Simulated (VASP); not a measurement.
# Ta6F in VASP: notebook

The runs below take Ta6F through single point, with LDA.

All numbers are computed with VASP 6.6.1; they aren't measurements. Logs are shortened: lines on timing, memory, paths and dates and some standing lists are left out, and cuts for length are marked.

### Step 1. The cell of the first run

The cell holds a slab with vacuum, 7 atoms: a = 4.600 Å, b = 4.600 Å, c = 21.402 Å, α = 90.00°, β = 90.00°, γ = 120.00°.

### Step 2. Single point, LDA, collinear spin

Input file INCAR:

```
PREC     = Accurate       # precision mode
ENCUT    = 520            # plane-wave cutoff, eV
EDIFF    = 1E-6           # SCF threshold, eV
ISMEAR   = 0              # smearing method
SIGMA    = 0.1            # smearing width, eV
LREAL    = F              # projectors in reciprocal space
LASPH    = T              # aspherical terms in the spheres
NELM     = 150            # most SCF steps
ALGO     = Normal         # electronic algorithm
ISIF     = 2              # what is computed and relaxed
LWAVE    = F              # write WAVECAR
LCHARG   = T              # write CHGCAR
ISPIN    = 2              # spin polarisation
MAGMOM   = 0 0 0 0 0 0 1  # initial moments
LORBIT   = 11             # projections on sites
LMAXMIX  = 4              # l up to which the mixer works
LDIPOL   = T            
IDIPOL   = 3            
DIPOL    = 0.5 0.5 0.319
LELF     = T              # ELF
LVHAR    = T            
LVACPOTAV= T            
NBANDS   = 50             # bands
```

Input file KPOINTS:

```
Automatic mesh
0
Gamma
  6 6 1
```

Input file POSCAR:

```
Ta6F
1.0
    4.6002247516      0.0000000000      0.0000000000
   -2.3001123758      3.9839114980      0.0000000000
    0.0000000000      0.0000000000     21.4017722141
Ta F
6 1
Direct
    0.6666666667      0.3333333333      0.1869004099
    0.3333333333      0.6666666667      0.2307760729
    0.0000000000      0.0000000000      0.2746517360
    0.6666666667      0.3333333333      0.3157775353
    0.3333333333      0.6666666667      0.3543568624
    0.0000000000      0.0000000000      0.3925736677
    0.0000000000      0.0000000000      0.4799496094
```

Potentials or basis: VASP PAW LDA potentials, release 64 (Ta_pv, F).

The run is started by

```bash
$ cat potpaw_LDA.64/Ta_pv/POTCAR potpaw_LDA.64/F/POTCAR > POTCAR
$ mpirun -np 1 vasp_std > vasp.out
```

OUTCAR:

```text
PREC = Accurate
   ENCUT = 520
   EDIFF = 1E-6
   ISMEAR = 0
   LREAL = F
   LASPH = T
   NELM = 150
   ISIF = 2
   ISPIN = 2
   LORBIT = 11

 ion  position               nearest neighbor table
   1  0.667  0.333  0.187-   4 2.76   2 2.82   2 2.82   2 2.82   3 3.25   3 3.25   3 3.25
   2  0.333  0.667  0.231-   5 2.64   1 2.82   1 2.82   3 2.82   1 2.82   3 2.82   3 2.82   4 3.22
                             4 3.22   4 3.22
   3  0.000  0.000  0.275-   6 2.52   4 2.80   4 2.80   4 2.80   2 2.82   2 2.82   2 2.82   5 3.16
                             5 3.16   5 3.16   1 3.25   1 3.25   1 3.25
   4  0.667  0.333  0.316-   1 2.76   5 2.78   5 2.78   5 2.78   3 2.80   3 2.80   3 2.80   6 3.12
                             6 3.12   6 3.12   2 3.22   2 3.22   2 3.22
   5  0.333  0.667  0.354-   2 2.64   6 2.78   6 2.78   6 2.78   4 2.78   4 2.78   4 2.78   3 3.16
                             3 3.16   3 3.16
   6  0.000  0.000  0.393-   7 1.87   3 2.52   5 2.78   5 2.78   5 2.78   4 3.12   4 3.12   4 3.12

   7  0.000  0.000  0.480-   6 1.87

  LATTYP: Found a hexagonal cell.
 ALAT       =     4.6002247516
 C/A-ratio  =     4.6523318685

  Lattice vectors:

 A1 = (   4.6002247516,   0.0000000000,   0.0000000000)
 A2 = (  -2.3001123758,   3.9839114980,   0.0000000000)
 A3 = (   0.0000000000,   0.0000000000,  21.4017722141)

Analysis of symmetry for initial positions (statically):
=====================================================================
 Subroutine PRICEL returns:
 Original cell was already a primitive cell.

 Routine SETGRP: Setting up the symmetry group for a
 hexagonal supercell.

 Subroutine GETGRP returns: Found  6 space group operations
 (whereof  6 operations were pure point group operations)
 out of a pool of 24 trial point group operations.

The static configuration has the point symmetry C_3v.

Analysis of symmetry for dynamics (positions and initial velocities):
=====================================================================
 Subroutine PRICEL returns:
 Original cell was already a primitive cell.

 Routine SETGRP: Setting up the symmetry group for a
 hexagonal supercell.

 Subroutine GETGRP returns: Found  6 space group operations
 (whereof  6 operations were pure point group operations)
 out of a pool of 24 trial point group operations.

The dynamic configuration has the point symmetry C_3v.

Analysis of structural, dynamic, and magnetic symmetry:
=====================================================================
 Subroutine PRICEL returns:
 Original cell was already a primitive cell.

 Routine SETGRP: Setting up the symmetry group for a
 hexagonal supercell.

 Subroutine GETGRP returns: Found  6 space group operations
 (whereof  6 operations were pure point group operations)
 out of a pool of 24 trial point group operations.

The overall configuration has the point symmetry C_3v.

 Subroutine INISYM returns: Found  6 space group operations
 (whereof  6 operations are pure point group operations),
 and found     1 'primitive' translations

----------------------------------------------------------------------------------------

                                     Primitive cell

  volume of cell :     392.2279

  direct lattice vectors                    reciprocal lattice vectors
     4.600224752  0.000000000  0.000000000     0.217380683  0.125504796  0.000000000
    -2.300112376  3.983911498  0.000000000     0.000000000  0.251009592  0.000000000
     0.000000000  0.000000000 21.401772214     0.000000000  0.000000000  0.046725102

  length of vectors
     4.600224752  4.600224752 21.401772214     0.251009592  0.251009592  0.046725102

  position of ions in fractional coordinates (direct lattice)
     0.666666667  0.333333333  0.186900410
     0.333333333  0.666666667  0.230776073
     0.000000000  0.000000000  0.274651736
     0.666666667  0.333333333  0.315777535
     0.333333333  0.666666667  0.354356862
     0.000000000  0.000000000  0.392573668
     0.000000000  0.000000000  0.479949609

  ion indices of the primitive-cell ions
   primitive index   ion index
                 1           1
                 2           2
                 3           3
                 4           4
                 5           5
                 6           6
                 7           7

----------------------------------------------------------------------------------------

 KPOINTS: Automatic mesh

Automatic generation of k-mesh.
 Grid dimensions read from file:
 generate k-points for:    6    6    1

 Generating k-lattice:

  Cartesian coordinates                     Fractional coordinates (reciprocal lattice)
     0.036230114  0.020917466  0.000000000     0.166666667  0.000000000  0.000000000
     0.000000000  0.041834932  0.000000000     0.000000000  0.166666667  0.000000000
     0.000000000  0.000000000  0.046725102     0.000000000  0.000000000  1.000000000

  Length of vectors
     0.041834932  0.041834932  0.046725102

  Shift w.r.t. Gamma in fractional coordinates (k-lattice)
     0.000000000  0.000000000  0.000000000

 Subroutine IBZKPT returns following result:
 ===========================================

 Found      7 irreducible k-points:

 Following reciprocal coordinates:
            Coordinates               Weight
  0.000000  0.000000  0.000000      1.000000
  0.166667  0.000000  0.000000      6.000000
  0.333333  0.000000  0.000000      6.000000
  0.500000  0.000000  0.000000      3.000000
  0.166667  0.166667  0.000000      6.000000
  0.333333  0.166667  0.000000     12.000000
  0.333333  0.333333  0.000000      2.000000
   k-points           NKPTS =      7   k-points in BZ     NKDIM =      7   number of bands    NBANDS=     50
   number of dos      NEDOS =    301   number of ions     NIONS =      7
   total plane-waves  NPLWV = 207360
   dimension x,y,z NGX =    36 NGY =   36 NGZ =  160
   dimension x,y,z NGXF=    72 NGYF=   72 NGZF=  320
   ions per type =               6   1
   NGX,Y,Z   is equivalent  to a cutoff of  13.01, 13.01, 12.43 a.u.
   NGXF,Y,Z  is equivalent  to a cutoff of  26.02, 26.02, 24.86 a.u.
 SYSTEM =  unknown system
   PREC   = accura    normal or accurate (medium, high low for compatibility)
   ISTART =      0    job   : 0-new  1-cont  2-samecut
   ICHARG =      2    charge: 1-file 2-atom 10-const
   ISPIN  =      2    spin polarized calculation?
   LNONCOLLINEAR =      F non collinear calculations
   LSORBIT =      F    spin-orbit coupling
   LASPH  =      T    aspherical Exc in radial PAW
   ENCUT  =  520.0 eV  38.22 Ry    6.18 a.u.   8.55  8.55 39.79*2*pi/ulx,y,z
   NELM   =    150;   NELMIN=  2; NELMDL= -5     # of ELM steps
   EDIFF  = 0.1E-05   stopping-criterion for ELM
   LREAL  =      F    real-space projection
[... 7 lines left out ...]
   TEBEG  =    0.0;   TEEND  =   0.0 temperature during run
   PSTRESS=    0.0 pullay stress
   NELECT =      73.0000    total number of electrons
   NUPDOWN=      -1.0000    fix difference up-down
   EMIN   =  10.00;   EMAX   =-10.00  energy-range for DOS
   EFERMI =   0.00;   METHOD = LEGACY
   ISMEAR =     0;   SIGMA  =   0.10  broadening in eV -4-tet -1-fermi 0-gaus
   EFERMI_NEDOS =   21; number of points for ismear=-14 and -15
   IALGO  =     38    algorithm
   IMIX   =      4    mixing-type and parameters
     AMIX     =   0.40;   BMIX     =  1.00
     AMIX_MAG =   1.60;   BMIX_MAG =  1.00
  volume/ion in A,a.u.               =      56.03       378.13
  Fermi-wavevector in a.u.,A,eV,Ry     =   0.934694  1.766316 11.886778  0.873654
  Thomas-Fermi vector in A             =   2.061525
   LORBIT       =     11    0 simple, 1 ext, 2 COOP (PROOUT), +10 PAW based schemes
   GGA     = CA    functional components
   LHFCALC =     F    Hartree Fock is set to
   AEXX    =    0.0000 exact exchange contribution
   IVDW    =     0    specifies the selected vdW correction
   LEPSILON=     F    determine dielectric tensor
   LRPA    =     F    only Hartree local field effects (RPA)
 spin polarized calculation
 Gauss-broadening in eV      SIGMA  =   0.10
  energy-cutoff  :      520.00
  volume of cell :      392.23
 maximum number of plane-waves:     10669
 NGX is ok and might be reduce to    36

 dipolmoment           0.000000      0.000000     -0.905142 electrons x Angstroem

 number of electron      73.0000017 magnetization       0.0003547

 dipolmoment           0.000000      0.000000      0.283755 electrons x Angstroem

 Free energy of the ion-electron system (eV)
  ---------------------------------------------------
  ext. energy  EPLUGINS =         0.00000000
  ---------------------------------------------------
  free energy    TOTEN  =       -76.31366995 eV

  energy without entropy =      -76.27005964  energy(sigma->0) =      -76.29186480

 E-fermi :  -2.0259     XC(G=0):  -4.7026

 val. band max:       -2.0424084421   @ k =   0.1667   0.1667   0.0000
 cond. band min:      -1.9495128807   @ k =   0.1667   0.1667   0.0000
 fundamental gap:      0.0928955614
 Fermi energy:        -2.0258999527

 spin component 1

 k-point     1 :       0.0000    0.0000    0.0000
  band No.  band energies     occupation
      1     -36.8262      1.00000
      2     -36.3839      1.00000
      3     -36.1627      1.00000
      4     -36.1627      1.00000
      5     -36.0873      1.00000
      6     -36.0873      1.00000
[... 40 lines left out ...]
     47       1.9618      0.00000
     48       1.9618      0.00000
[... 304 lines left out ...]
     47       0.9456      0.00000
     48       1.4500      0.00000
 Fermi energy:        -2.0258999527

 spin component 2

 k-point     1 :       0.0000    0.0000    0.0000
  band No.  band energies     occupation
      1     -36.8262      1.00000
      2     -36.3839      1.00000
      3     -36.1626      1.00000
      4     -36.1626      1.00000
      5     -36.0873      1.00000
      6     -36.0873      1.00000
[... 40 lines left out ...]
     47       1.9618      0.00000
     48       1.9618      0.00000
[... 304 lines left out ...]
     47       0.9456      0.00000
     48       1.4500      0.00000
 [bands above 48 left out]

------------------------ aborting loop because EDIFF is reached ----------------------------------------

  FORCE on cell =-STRESS in cart. coord.  units (eV):
  Direction    XX          YY          ZZ          XY          YZ          ZX
  --------------------------------------------------------------------------------------
  -------------------------------------------------------------------------------------
  Total       -3.9987631     -3.9987631      0.2412747      0.0000000      0.0000000      0.0000000
  in kB      -16.3341969    -16.3341969      0.9855620      0.0000000      0.0000000      0.0000000
  external PRESSURE =     -10.5609439 kB  Pullay stress =       0.0000000 kB

 VOLUME and BASIS-vectors are now :
 -----------------------------------------------------------------------------
  energy-cutoff  :      520.00
  volume of cell :      392.23
      direct lattice vectors                 reciprocal lattice vectors
     4.600224752  0.000000000  0.000000000     0.217380683  0.125504796  0.000000000
    -2.300112376  3.983911498  0.000000000     0.000000000  0.251009592  0.000000000
     0.000000000  0.000000000 21.401772214     0.000000000  0.000000000  0.046725102

 POSITION                                       TOTAL-FORCE (eV/Angst)
 -----------------------------------------------------------------------------------
      2.30011      1.32797      4.00000         0.000000      0.000000      2.374908
     -0.00000      2.65594      4.93902        -0.000000      0.000000     -0.509983
      0.00000      0.00000      5.87803        -0.000000      0.000000     -3.370486
      2.30011      1.32797      6.75820        -0.000000      0.000000     -0.159577
     -0.00000      2.65594      7.58386         0.000000     -0.000000     -0.270800
      0.00000      0.00000      8.40177        -0.000000      0.000000      1.941047
      0.00000      0.00000     10.27177        -0.000000      0.000000     -0.005108
 -----------------------------------------------------------------------------------
    total drift:                               -0.000000     -0.000000     -0.001735

  FREE ENERGIE OF THE ION-ELECTRON SYSTEM (eV)
  ---------------------------------------------------
  free  energy   TOTEN  =       -76.3136699462 eV

  energy  without entropy=      -76.2700596445  energy(sigma->0) =      -76.29186480

 vacuum level on the upper side and lower side of the slab         4.596         1.792

 total charge

# of ion       s       p       d       tot
------------------------------------------
    1        0.393   6.014   2.420   8.827
    2        0.403   6.111   2.549   9.063
    3        0.392   6.169   2.502   9.063
    4        0.379   6.188   2.459   9.026
    5        0.408   6.126   2.588   9.123
    6        0.415   6.154   2.475   9.044
    7        1.741   4.302   0.000   6.043
--------------------------------------------------
tot          4.131  41.065  14.993  60.189

 magnetization (x)

# of ion       s       p       d       tot
------------------------------------------
    1        0.000   0.000   0.000   0.000
    2        0.000   0.000   0.000   0.000
    3       -0.000  -0.000  -0.000  -0.000
    4       -0.000   0.000  -0.000  -0.000
    5        0.000  -0.000  -0.000  -0.000
    6       -0.000  -0.000  -0.000  -0.000
    7        0.000   0.000   0.000   0.000
--------------------------------------------------
tot          0.000   0.000   0.000   0.000
```

Run time: 13 min. Hardware: 1 thread of Intel Xeon (Emerald Rapids), shared host; peak memory 0.53 GiB.

What came out:

| Property | Result |
| --- | --- |
| Free energy | -76.3137 eV |
| Largest force | 3.370 eV/Å |
| Net moment | 0.00 μB per cell |
| Valence electrons inside the program's atomic spheres | Ta 8.83, 9.06, 9.03, 9.12, 9.04 (each value once); F 6.04 |

Forces in eV/Å, atoms in the order of the input:
```
Ta   0.000  0.000  2.375
Ta   0.000  0.000 -0.510
Ta   0.000  0.000 -3.370
Ta   0.000  0.000 -0.160
Ta   0.000  0.000 -0.271
Ta   0.000  0.000  1.941
F    0.000  0.000 -0.005
```

Caveat: spin-orbit coupling is left out, which moves the levels of the heavy elements.

### Step 3. Single point, LDA, collinear spin

Edit INCAR of step 2 so:

```diff
@@ -2,3 +2,3 @@
 ENCUT    = 520            # plane-wave cutoff, eV
-EDIFF    = 1E-6           # SCF threshold, eV
+EDIFF    = 1E-7           # SCF threshold, eV
 ISMEAR   = 0              # smearing method
@@ -18,3 +18,4 @@
 IDIPOL   = 3            
-DIPOL    = 0.5 0.5 0.319
+DIPOL    = 0.5 0.5 0.315
+GGA      = CA             # functional
 LELF     = T              # ELF
```

KPOINTS is that of step 2.

Edit POSCAR of step 2 so:

```diff
@@ -14,2 +14,2 @@
     0.0000000000      0.0000000000      0.3925736677
-    0.0000000000      0.0000000000      0.4799496094
+    0.6666666667     -0.6666666667      0.4533163010
```

Potentials or basis: VASP PAW LDA potentials, release 64 (Ta_pv, F).

The run is started by

```bash
$ cat potpaw_LDA.64/Ta_pv/POTCAR potpaw_LDA.64/F/POTCAR > POTCAR
$ mpirun -np 1 vasp_std > vasp.out
```

Wall time 22 min (1 thread of Intel Xeon 8481C, shared host); peak memory 0.54 GiB.

It converged, with:

```yaml
Free_energy: -74.4379 eV
Largest_force: 2.427 eV/Å
Net_moment: 0.00 μB per cell
Valence_electrons_inside_the_program's_atomic_spheres: Ta 8.84, 9.07, 9.00, 9.12, 8.90 (each value once); F 5.95
```

Forces on the atoms (eV/Å):
```
Ta   0.000  0.000  2.369
Ta   0.000  0.000 -0.510
Ta   0.000  0.000 -2.427
Ta   0.000  0.000  0.268
Ta   0.000  0.000  0.016
Ta   0.000  0.000  1.392
F    0.000  0.000 -1.109
```

Levels at points of the mesh, in eV from the Fermi level:
Spin up:
```
           k point  band 33  band 34  band 35  band 36  band 37  band 38  band 39  band 40  band 41  band 42
(0.00, 0.00, 0.00)    -0.80    -0.67    -0.67    -0.11    -0.11     0.30     0.34     0.34     0.72     2.52
(0.50, 0.00, 0.00)    -0.92    -0.90    -0.63    -0.22    -0.10     0.47     0.85     1.11     1.25     1.39
```
Spin down:
```tsv
k point	band 33	band 34	band 35	band 36	band 37	band 38	band 39	band 40	band 41	band 42
(0.00, 0.00, 0.00)	-0.80	-0.67	-0.67	-0.11	-0.11	0.30	0.34	0.34	0.72	2.52
(0.50, 0.00, 0.00)	-0.92	-0.90	-0.63	-0.22	-0.10	0.47	0.85	1.11	1.25	1.39
```

Caveat: spin-orbit coupling is left out, which moves the levels of the heavy elements.
